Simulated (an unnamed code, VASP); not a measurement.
**TiTeSe in VASP and in the unnamed code**

```
Ti Te Se
1.0
     3.68513    0.00000    0.00000
    -1.84256    3.19141    0.00000
     0.00000    0.00000    6.63475
Ti Te Se
1 1 1
Direct
  0.00000 0.00000 0.97872
  0.66667 0.33333 0.25167
  0.33333 0.66667 0.76962
```

Alike in both runs: task single point; functional LDA; k mesh 5 × 5 × 3; occupations fermi-dirac, width 0.1 eV; no spin polarisation.

```csv
,VASP,unnamed code
version,VASP 6.6.1,unnamed code
potentials or method,"VASP PAW LDA potentials, release 64 (Ti_sv, Te, Se)","plane waves, PAW"
plane-wave cutoff (eV),500,420
valence electrons in the cell,24,44
```

|  | VASP | unnamed code | unnamed code less VASP |
| --- | --- | --- | --- |
| gap on the k mesh at the Fermi level (eV) | none | none | - |
| pressure (GPa) | -4.5 | -4.6 | -0.13 |
| traceless stress, the component that is largest in VASP (GPa) | 1.22 | 1.22 | -0.004 |
| rms of the force components (eV/Å) | 0.112 | 0.125 | +0.0122 |

LDA's correlation is that of Perdew and Zunger in VASP and of Perdew and Wang (1992) in the unnamed code. Atom by atom the forces differ by 0.015 eV/Å (rms over components). A gap of «none» marks a metal or a gap that the smearing closes. VASP's potentials hold 24 valence electrons a cell and the unnamed code's 44, so a difference there can come from the potentials and not from the codes.

The k mesh is coarse, so the values compare programs but aren't converged. Spin-orbit coupling is off throughout.
